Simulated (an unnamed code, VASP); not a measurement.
**Two plane-wave programs on Hg**

INCAR

```
PREC = Accurate
ENCUT = 520
EDIFF = 1E-7
ISMEAR = -1
SIGMA = 0.1
LREAL = False
LASPH = True
NELM = 100
ALGO = Normal
ISIF = 2
LWAVE = False
LCHARG = False
NBANDS = 12
```

The input KPOINTS:

```
regular mesh
0
Gamma
  14 14 14
```

Contents of POSCAR:

```
Hg
1.0
    0.0000000000      2.2248947353      2.2248947353
    2.2248947353      0.0000000000      2.2248947353
    2.2248947353      2.2248947353      0.0000000000
Hg
1
Direct
    0.0000000000      0.0000000000      0.0000000000
```

Input for the unnamed code:

```yaml
crystal:
  lattice:
    - [0.0, 2.2248947353, 2.2248947353]
    - [2.2248947353, 0.0, 2.2248947353]
    - [2.2248947353, 2.2248947353, 0.0]
  atoms:
    - { symbol: Hg, position: [0.0, 0.0, 0.0] }
hamiltonian:
  xc: lda
  pseudopotentials:
    kind: paw
    paw:
      Hg: "pseudopotentials/Hg.paw"
basis:
  ecutwfc: 420
  fft_grid_basis: typed
kpoints:
  mp_grid: { grid: [14, 14, 14], shift: [0, 0, 0] }
magnetization:
  spin_polarized: false
scf:
  occupations: { method: fermi_dirac, width: 0.1 }
  lower_state_search: "off"
output:
  stress: true
```

Alike in both runs: task single point; functional LDA; k mesh 14 × 14 × 14; occupations fermi-dirac, width 0.1 eV; no spin polarisation.

```csv
,VASP,unnamed code
version,VASP 6.6.1,unnamed code
potentials or method,"VASP PAW LDA potentials, release 64 (Hg), cutoff 520 eV","plane waves (420 eV) with PAW, scalar-relativistic"
valence electrons in the cell,12,20
```

VASP gave:

- pressure (GPa): 0.5

**Question.** Which values does the unnamed code return?

**Answer.** Pressure (GPa): -0.1.

LDA's correlation is that of Perdew and Zunger in VASP and of Perdew and Wang (1992) in the unnamed code. VASP's potentials hold 12 valence electrons a cell and the unnamed code's 20, so a difference there can come from the potentials and not from the codes.

Spin-orbit coupling is off throughout.

How long it took:

|  | unnamed code | VASP |
| --- | --- | --- |
| wall time | 0.95 s | not given |
| run on | 2 threads | 1 core |
| processor | Arm Neoverse V1 | Intel Xeon 6975P-C |
| launch command | `dft run input.yaml --threads 2 --pin off --max-ram 5120MiB --backend cpu --events-out ev --progress --plain --runs-dir out` | `mpirun -np 1 vasp_std > vasp.out` |

Each time is that of a single run on a shared host, so it is rough. A time includes anything else that the run computed. The unnamed code was a development build.
